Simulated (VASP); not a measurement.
The system is Fe.

```
CELL_PARAMETERS angstrom
2.41537 0.00000 0.00000
1.20126 2.35867 0.00000
0.00726 -0.00016 4.27309
ATOMIC_POSITIONS crystal
Fe 0.86300 0.77052 0.75000
Fe 0.13700 0.22948 0.25000
```

- Program: VASP 6.6.1
- Task: relaxation of cell and atoms
- Functional: PBEsol
- Potentials or basis: VASP PAW PBE potentials, release 64 (Fe)
- Cutoff: 600 eV
- k mesh: 8 × 8 × 4
- Occupations: gaussian, width 0.1 eV
- Spin: collinear spin, ferromagnetic start
- Starting moments: [2.81, 2.81] μB

At the start: pressure -10.7 GPa; volume 12.17 Å³/atom.

Question: How do energy, volume and symmetry change on relaxing?

Answer: Over 40 steps the energy falls by 222.3 meV/atom and the volume is 10.77 Å³/atom (-11.5 %); space group Im-3m (No. 229, to 0.05 Å); moment 4.06 μB per cell.

The path:
| step | energy change (eV) | largest force (eV/Å) | pressure (GPa) | volume (Å³) |
| --- | --- | --- | --- | --- |
| 1 | 0.0000 | 0.0691 | -10.66 | 24.34 |
| 2 | -0.0324 | 0.1139 | 5.79 | 21.60 |
| 3 | -0.0600 | 0.0863 | 0.25 | 22.71 |
| 4 | -0.0601 | 0.0855 | -0.03 | 22.74 |
| 5 | -0.0608 | 0.0790 | -0.07 | 22.73 |
| 6 | -0.0624 | 0.0945 | -0.15 | 22.71 |
| 7 | -0.0623 | 0.1913 | -0.26 | 22.67 |
| 8 | -0.0628 | 0.1398 | -0.19 | 22.69 |
| 9 | -0.0631 | 0.1488 | -0.19 | 22.69 |
| 10 | -0.0641 | 0.1755 | -0.18 | 22.67 |
| 11 | -0.0662 | 0.2264 | -0.16 | 22.64 |
| 12 | -0.0716 | 0.3106 | -0.20 | 22.59 |
| 13 | -0.0844 | 0.4348 | -0.88 | 22.47 |
| 14 | -0.1051 | 0.5582 | 0.04 | 22.21 |
| 15 | -0.1051 | 0.5486 | -0.36 | 22.25 |
| 16 | -0.1053 | 0.5534 | -0.17 | 22.23 |
| 17 | -0.1058 | 0.5565 | -0.10 | 22.22 |
| 18 | -0.1071 | 0.5655 | 0.11 | 22.20 |
| 19 | -0.1075 | 0.5832 | 0.62 | 22.16 |
| 20 | -0.1077 | 0.5766 | 0.44 | 22.17 |
| 21 | -0.1091 | 0.5792 | 0.40 | 22.17 |
| 22 | -0.1134 | 0.5868 | 0.28 | 22.18 |
| 23 | -0.1217 | 0.6015 | 0.07 | 22.18 |
| 24 | -0.1371 | 0.6288 | -0.33 | 22.19 |
| 25 | -0.1631 | 0.6789 | -0.95 | 22.19 |
| 26 | -0.1967 | 0.7664 | -1.30 | 22.19 |
| 27 | -0.2194 | 0.8765 | -0.39 | 22.13 |
| 28 | -0.2479 | 0.8518 | -0.92 | 22.12 |
| 29 | -0.3181 | 0.6562 | -2.08 | 22.09 |
| 30 | -0.3249 | 0.4403 | -0.28 | 21.98 |
| 31 | -0.3492 | 0.3923 | -1.86 | 22.04 |
| 32 | -0.3926 | 0.2570 | -1.21 | 21.81 |
| 33 | -0.4351 | 0.1032 | 1.44 | 21.41 |
| 34 | -0.4364 | 0.1578 | 3.26 | 21.25 |
| 35 | -0.4371 | 0.1318 | 2.58 | 21.31 |
| 36 | -0.4426 | 0.0385 | -1.45 | 21.67 |
| 37 | -0.4427 | 0.0471 | -0.95 | 21.62 |
| 38 | -0.4443 | 0.0227 | -0.07 | 21.54 |
| 39 | -0.4444 | 0.0332 | 0.22 | 21.51 |
| 40 | -0.4445 | 0.0148 | -0.11 | 21.54 |

Final structure:
```cif
data_structure
_symmetry_space_group_name_H-M 'P 1'
_symmetry_Int_Tables_number 1
_cell_length_a 2.4095
_cell_length_b 2.4100
_cell_length_c 3.9365
_cell_angle_alpha 90.012
_cell_angle_beta 89.995
_cell_angle_gamma 70.447
_cell_volume 21.54
loop_
_atom_site_label
_atom_site_type_symbol
_atom_site_fract_x
_atom_site_fract_y
_atom_site_fract_z
_atom_site_occupancy
Fe1 Fe 0.74986 0.74940 0.75007 1
Fe2 Fe 0.25014 0.25060 0.24993 1
```

Caveat: the k points lie up to 0.40 Å⁻¹ apart in the final cell; the PAW data sets were made with another functional, which shifts forces and pressure a little.

Cost: the PBEsol cell relaxation behind this (2 atoms in its input) took 21 min (wall time) on one MPI rank of Intel Xeon 6975P-C (Granite Rapids). The command was `mpirun -np 1 vasp_std > vasp.out`. The host was shared with other jobs, which can slow a run.
